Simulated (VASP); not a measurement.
# Mg (Im-3m) in VASP: notebook, part 2 of 2

VASP 6.6.1. Earlier steps stand in the parts before.

## 3. Single point, PBE (volume scaled by 0.98)

Input file INCAR:

```
ALGO = Normal ; EDIFF = 1E-6
ENCUT = 520 ; GGA = PE
ISIF = 2 ; ISMEAR = -1
LASPH = True ; LCHARG = False
LREAL = False ; LWAVE = False
NBANDS = 7 ; NELM = 80
PREC = Accurate ; SIGMA = 0.05
```

Input file KPOINTS:

```
k-points
0
Gamma
  13 13 13
```

Input file POSCAR:

```
Mg
1.0
   -1.7798342930      1.7798342930      1.7798342930
    1.7798342930     -1.7798342930      1.7798342930
    1.7798342930      1.7798342930     -1.7798342930
Mg
1
Direct
    0.0000000000      0.0000000000      0.0000000000
```

Potentials or basis: VASP PAW PBE potentials, release 64 (Mg).

Started as:

```bash
$ cat potpaw_PBE.64/Mg/POTCAR > POTCAR
$ mpirun -np 1 vasp_std > vasp.out
```

OUTCAR:

```text
EDIFF = 1E-6
   ENCUT = 520
   GGA = PE
   ISIF = 2
   ISMEAR = -1
   LASPH = True
   LREAL = False
   NELM = 80
   PREC = Accurate

 ion  position               nearest neighbor table
   1  0.000  0.000  0.000-

  LATTYP: Found a body centered cubic cell.
 ALAT       =     3.5596685860

  Lattice vectors:

 A1 = (  -1.7798342930,   1.7798342930,   1.7798342930)
 A2 = (   1.7798342930,  -1.7798342930,   1.7798342930)
 A3 = (   1.7798342930,   1.7798342930,  -1.7798342930)

Analysis of symmetry for initial positions (statically):
=====================================================================
 Subroutine PRICEL returns:
 Original cell was already a primitive cell.

 Routine SETGRP: Setting up the symmetry group for a
 body centered cubic supercell.

 Subroutine GETGRP returns: Found 48 space group operations
 (whereof 48 operations were pure point group operations)
 out of a pool of 48 trial point group operations.

The static configuration has the point symmetry O_h .

Analysis of symmetry for dynamics (positions and initial velocities):
=====================================================================
 Subroutine PRICEL returns:
 Original cell was already a primitive cell.

 Routine SETGRP: Setting up the symmetry group for a
 body centered cubic supercell.

 Subroutine GETGRP returns: Found 48 space group operations
 (whereof 48 operations were pure point group operations)
 out of a pool of 48 trial point group operations.

The dynamic configuration has the point symmetry O_h .

 Subroutine INISYM returns: Found 48 space group operations
 (whereof 48 operations are pure point group operations),
 and found     1 'primitive' translations

----------------------------------------------------------------------------------------

                                     Primitive cell

  volume of cell :      22.5527

  direct lattice vectors                    reciprocal lattice vectors
    -1.779834293  1.779834293  1.779834293     0.000000000  0.280925029  0.280925029
     1.779834293 -1.779834293  1.779834293     0.280925029  0.000000000  0.280925029
     1.779834293  1.779834293 -1.779834293     0.280925029  0.280925029  0.000000000

  length of vectors
     3.082763425  3.082763425  3.082763425     0.397287986  0.397287986  0.397287986

  position of ions in fractional coordinates (direct lattice)
     0.000000000  0.000000000  0.000000000

  ion indices of the primitive-cell ions
   primitive index   ion index
                 1           1

----------------------------------------------------------------------------------------

 KPOINTS: k-points

Automatic generation of k-mesh.
 Grid dimensions read from file:
 generate k-points for:   13   13   13

 Generating k-lattice:

  Cartesian coordinates                     Fractional coordinates (reciprocal lattice)
     0.000000000  0.021609618  0.021609618     0.076923077  0.000000000  0.000000000
     0.021609618  0.000000000  0.021609618     0.000000000  0.076923077  0.000000000
     0.021609618  0.021609618  0.000000000     0.000000000  0.000000000  0.076923077

  Length of vectors
     0.030560614  0.030560614  0.030560614

  Shift w.r.t. Gamma in fractional coordinates (k-lattice)
     0.000000000  0.000000000  0.000000000

 Subroutine IBZKPT returns following result:
 ===========================================

 Found     84 irreducible k-points:

 Following reciprocal coordinates:
            Coordinates               Weight
  0.000000  0.000000  0.000000      1.000000
  0.076923  0.000000  0.000000     12.000000
  0.153846  0.000000  0.000000     12.000000
  0.230769  0.000000  0.000000     12.000000
  0.307692  0.000000  0.000000     12.000000
  0.384615  0.000000  0.000000     12.000000
[... 16 lines left out ...]
  0.153846  0.076923  0.076923     24.000000
  0.230769  0.076923  0.076923     24.000000
 [... further k-points ...]
   k-points           NKPTS =     84   k-points in BZ     NKDIM =     84   number of bands    NBANDS=      7
   number of dos      NEDOS =    301   number of ions     NIONS =      1
   total plane-waves  NPLWV =  13824
   dimension x,y,z NGX =    24 NGY =   24 NGZ =   24
   dimension x,y,z NGXF=    48 NGYF=   48 NGZF=   48
   ions per type =               1
   NGX,Y,Z   is equivalent  to a cutoff of  12.94, 12.94, 12.94 a.u.
   NGXF,Y,Z  is equivalent  to a cutoff of  25.89, 25.89, 25.89 a.u.
 SYSTEM =  unknown system
   PREC   = accura    normal or accurate (medium, high low for compatibility)
   ISTART =      0    job   : 0-new  1-cont  2-samecut
   ICHARG =      2    charge: 1-file 2-atom 10-const
   ISPIN  =      1    spin polarized calculation?
   LNONCOLLINEAR =      F non collinear calculations
   LSORBIT =      F    spin-orbit coupling
   LASPH  =      T    aspherical Exc in radial PAW
   ENCUT  =  520.0 eV  38.22 Ry    6.18 a.u.   5.73  5.73  5.73*2*pi/ulx,y,z
   NELM   =     80;   NELMIN=  2; NELMDL= -5     # of ELM steps
   EDIFF  = 0.1E-05   stopping-criterion for ELM
   LREAL  =      F    real-space projection
   EDIFFG = 0.1E-04   stopping-criterion for IOM
   NSW    =      0    number of steps for IOM
   IBRION =     -1    ionic relax: 0-MD 1-quasi-New 2-CG
   NFREE  =      0    steps in history (QN), initial steepest desc. (CG)
   ISIF   =      2    stress and relaxation
   ISYM   =      2    0-nonsym 1-usesym 2-fastsym
   POTIM  = 0.5000    time-step for ionic-motion
   TEBEG  =    0.0;   TEEND  =   0.0 temperature during run
   PSTRESS=    0.0 pullay stress
   NELECT =       2.0000    total number of electrons
   NUPDOWN=      -1.0000    fix difference up-down
   EMIN   =  10.00;   EMAX   =-10.00  energy-range for DOS
   EFERMI =   0.00;   METHOD = LEGACY
   ISMEAR =    -1;   SIGMA  =   0.05  broadening in eV -4-tet -1-fermi 0-gaus
   EFERMI_NEDOS =   21; number of points for ismear=-14 and -15
   IALGO  =     38    algorithm
   IMIX   =      4    mixing-type and parameters
     AMIX     =   0.40;   BMIX     =  1.00
     AMIX_MAG =   1.60;   BMIX_MAG =  1.00
  volume/ion in A,a.u.               =      22.55       152.19
  Fermi-wavevector in a.u.,A,eV,Ry     =   0.730049  1.379592  7.251515  0.532971
  Thomas-Fermi vector in A             =   1.821922
   LORBIT       =      0    0 simple, 1 ext, 2 COOP (PROOUT), +10 PAW based schemes
   GGA     = PE    functional components
[... 5 lines left out ...]
 non-spin polarized calculation
  energy-cutoff  :      520.00
  volume of cell :       22.55
 maximum number of plane-waves:       621
   NGX = 11   NGY = 11   NGZ = 11

 number of electron       2.0000000 magnetization

 Free energy of the ion-electron system (eV)
  ---------------------------------------------------
  ext. energy  EPLUGINS =         0.00000000
  ---------------------------------------------------
  free energy    TOTEN  =        -1.47462926 eV

  energy without entropy =       -1.46942588  energy(sigma->0) =       -1.47202757

 E-fermi :   2.7755     XC(G=0):  -8.5492

 val. band max:        2.7459989403   @ k =   0.3846   0.0769   0.0769
 cond. band min:       2.8672688693   @ k =   0.3077   0.2308   0.1538
 fundamental gap:      0.1212699290
 Fermi energy:         2.7754708724

 k-point     1 :       0.0000    0.0000    0.0000
  band No.  band energies     occupation
      1      -4.2779      2.00000
      2      15.8803      0.00000
      3      15.8803      0.00000
      4      15.8803      0.00000
      5      17.9145      0.00000
      6      17.9145      0.00000
      7      18.0955      0.00000

 k-point     2 :       0.0769    0.0000    0.0000
  band No.  band energies     occupation
      1      -4.1369      2.00000
      2      14.3217      0.00000
      3      15.2073      0.00000
      4      15.2650      0.00000
      5      16.7287      0.00000
      6      17.0285      0.00000
      7      18.2978      0.00000

 k-point     3 :       0.1538    0.0000    0.0000
  band No.  band energies     occupation
      1      -3.7154      2.00000
      2      11.6601      0.00000
      3      14.0787      0.00000
      4      14.3165      0.00000
      5      15.5287      0.00000
      6      16.4028      0.00000
      7      18.7005      0.00000
[... 191 lines left out ...]
 k-point    23 :       0.1538    0.0769    0.0769
  band No.  band energies     occupation
      1      -2.7390      2.00000
      2       9.2244      0.00000
      3      10.6040      0.00000
      4      11.6367      0.00000
      5      17.4128      0.00000
      6      17.7582      0.00000
      7      19.5301      0.00000

 k-point    24 :       0.2308    0.0769    0.0769
  band No.  band energies     occupation
      1      -1.7728      2.00000
      2       6.8559      0.00000
      3       9.8237      0.00000
      4      10.9053      0.00000
      5      16.7521      0.00000
      6      17.3630      0.00000
      7      20.3483      0.00000

 [... further k-points ...]
[... 5 lines left out ...]
  --------------------------------------------------------------------------------------
  -------------------------------------------------------------------------------------
  Total        0.0847931      0.0847931      0.0847931      0.0000000     -0.0000000      0.0000000
  in kB        6.0238278      6.0238278      6.0238278      0.0000000     -0.0000000      0.0000000
  external PRESSURE =       6.0238278 kB  Pullay stress =       0.0000000 kB

 VOLUME and BASIS-vectors are now :
 -----------------------------------------------------------------------------
  energy-cutoff  :      520.00
  volume of cell :       22.55
      direct lattice vectors                 reciprocal lattice vectors
    -1.779834293  1.779834293  1.779834293     0.000000000  0.280925029  0.280925029
     1.779834293 -1.779834293  1.779834293     0.280925029  0.000000000  0.280925029
     1.779834293  1.779834293 -1.779834293     0.280925029  0.280925029  0.000000000

 POSITION                                       TOTAL-FORCE (eV/Angst)
 -----------------------------------------------------------------------------------
      0.00000      0.00000      0.00000        -0.000000     -0.000000      0.000000
 -----------------------------------------------------------------------------------
    total drift:                                0.000000      0.000000      0.000000

  FREE ENERGIE OF THE ION-ELECTRON SYSTEM (eV)
  ---------------------------------------------------
  free  energy   TOTEN  =        -1.4746292569 eV

  energy  without entropy=       -1.4694258772  energy(sigma->0) =       -1.47202757
```

stdout:

```text
POSCAR found type information on POSCAR Mg
 POSCAR found :  1 types and       1 ions
 scaLAPACK will be used
 LDA part: xc-table for (Slater+PW92), standard interpolation
 POSCAR, INCAR and KPOINTS ok, starting setup
 FFT: planning ... GRIDC
 FFT: planning ... GRID_SOFT
 FFT: planning ... GRID
 WAVECAR not read
 entering main loop
```

Run time: 12 s. Hardware: 1 thread of Intel Xeon 8259CL, shared host; peak memory 0.14 GiB.

What came out:

```
Free energy            : -1.4746 eV
Pressure               : 0.6 GPa
Band gap on the k mesh : zero (band 1 reaches 5.28 eV, above the bottom of band 2 at 1.94 eV)
```

Caveat: the cell differs from its parent crystal (volume scaled by 0.98).

## 4. Single point, PBE (volume scaled by 1.02)

Input file INCAR:

```
SYSTEM = Mg
PREC = Accurate
ENCUT = 520
EDIFF = 1E-6
ISMEAR = -1
SIGMA = 0.05
LREAL = .False.
LASPH = .True.
NELM = 100
ALGO = Normal
ISIF = 2
LWAVE = .False.
LCHARG = .False.
GGA = PE
NBANDS = 7
```

Input file KPOINTS:

```
Automatic mesh
0
Gamma
  13 13 13
  0 0 0
```

Input file POSCAR:

```
Mg
1.0
   -1.8037275373      1.8037275373      1.8037275373
    1.8037275373     -1.8037275373      1.8037275373
    1.8037275373      1.8037275373     -1.8037275373
Mg
1
Direct
    0.0000000000      0.0000000000      0.0000000000
```

Started as:

```bash
$ cat potpaw_PBE.64/Mg/POTCAR > POTCAR
$ mpirun -np 1 vasp_std > vasp.out
```

Wall time 12 s (1 thread of Intel Xeon 8259CL, shared host); peak memory 0.14 GiB.

The run converged. Its results:

* Free energy: -1.4740 eV
* Pressure: -0.8 GPa
* Band gap on the k mesh: zero (band 1 reaches 5.02 eV, above the bottom of band 2 at 1.72 eV)

Levels at points of the mesh, in eV from the Fermi level:
```csv
k point,band 1,band 2,band 3,band 4,band 5
"(0.00, 0.00, 0.00)",-6.88,12.84,12.84,12.84,14.79
```

Caveat: the cell differs from its parent crystal (volume scaled by 1.02).

## 5. Single point, PBE (volume scaled by 1.04)

Input file INCAR:

```
SYSTEM = Mg
ALGO = Normal
EDIFF = 1E-6
ENCUT = 520
GGA = PE
ISIF = 2
ISMEAR = -1
LASPH = .TRUE.
LCHARG = .TRUE.
LELF = .TRUE.
LREAL = .FALSE.
LVHAR = .TRUE.
LWAVE = .FALSE.
NBANDS = 7
NELM = 100
PREC = Accurate
SIGMA = 0.05
```

Input file KPOINTS:

```
k-points
0
G
  13 13 13
  0 0 0
```

Input file POSCAR:

```
Mg
1.0
   -1.8154403820      1.8154403820      1.8154403820
    1.8154403820     -1.8154403820      1.8154403820
    1.8154403820      1.8154403820     -1.8154403820
Mg
1
Direct
    0.0000000000      0.0000000000      0.0000000000
```

Started as:

```bash
$ cat potpaw_PBE.64/Mg/POTCAR > POTCAR
$ mpirun -np 1 vasp_std > vasp.out
```

Wall time 12 s (1 thread of Intel Xeon 8259CL, shared host); peak memory 0.14 GiB.

It converged, with:

* Free energy: -1.4709 eV
* Pressure: -1.4 GPa
* Band gap on the k mesh: zero (band 1 reaches 4.90 eV, above the bottom of band 2 at 1.61 eV)

Levels at points of the mesh, in eV from the Fermi level:
```
           k point  band 1  band 2  band 3  band 4
(0.00, 0.00, 0.00)   -6.79   12.71   12.71   12.71
```

Caveat: the cell differs from its parent crystal (volume scaled by 1.04).

## 6. Single point, LDA

This run uses another cell than the first one, of 23.01 Å³/atom, 1.042 times its volume.

Input file INCAR:

```
SYSTEM = Mg
PREC = Accurate
ENCUT = 600
EDIFF = 1E-6
ISMEAR = -1
SIGMA = 0.05
LREAL = .False.
LASPH = .True.
NELM = 120
ALGO = Normal
ISIF = 2
LWAVE = .False.
LCHARG = .True.
LELF = .True.
LVHAR = .True.
NBANDS = 7
GGA_COMPAT = .False.
```

Input file KPOINTS:

```
regular mesh
0
Gamma
  13 13 13
  0 0 0
```

Input file POSCAR:

```
Mg
1.0
   -1.7918605652      1.7918605652      1.7918605652
    1.7918605652     -1.7918605652      1.7918605652
    1.7918605652      1.7918605652     -1.7918605652
Mg
1
Direct
    0.0000000000      0.0000000000      0.0000000000
```

Potentials or basis: VASP PAW LDA potentials, release 64 (Mg).

Started as:

```bash
$ cat potpaw_LDA.64/Mg/POTCAR > POTCAR
$ mpirun -np 1 vasp_std > vasp.out
```

Wall time 25 s (1 thread of Intel Xeon 8259CL, shared host); peak memory 0.14 GiB.

It converged, with:

```yaml
Free_energy: -1.7665 eV
Pressure: -2.4 GPa
Band_gap_on_the_k_mesh: zero (band 1 reaches 4.99 eV, above the bottom of band 2 at 1.63 eV)
```

Levels at points of the mesh, in eV from the Fermi level:
| k point | band 1 | band 2 | band 3 | band 4 | band 5 |
| --- | --- | --- | --- | --- | --- |
| (0.00, 0.00, 0.00) | -6.95 | 12.89 | 12.89 | 12.89 | 14.77 |

## 7. Summary

| level | potentials or basis | cell | cutoff (eV) | gap on the mesh (eV) | pressure (GPa) |
| --- | --- | --- | --- | --- | --- |
| PBE | VASP PAW PBE potentials, release 64 (Mg) | a = 3.062 Å, angles 109.5°, 1 atom | 520 | none | 1.4 |
| PBE | VASP PAW PBE potentials, release 64 (Mg) | a = 3.083 Å, angles 109.5°, 1 atom | 520 | none | 0.6 |
| PBE | VASP PAW PBE potentials, release 64 (Mg) | a = 3.124 Å, angles 109.5°, 1 atom | 520 | none | -0.8 |
| PBE | VASP PAW PBE potentials, release 64 (Mg) | a = 3.144 Å, angles 109.5°, 1 atom | 520 | none | -1.4 |
| LDA | VASP PAW LDA potentials, release 64 (Mg) | a = 3.104 Å, angles 109.5°, 1 atom | 600 | none | -2.4 |

Alike in all rows: task single point; no spin polarisation; k mesh 13 × 13 × 13; smearing fermi-dirac 0.05 eV.

Absolute energies hang on the potentials; compare differences alone.
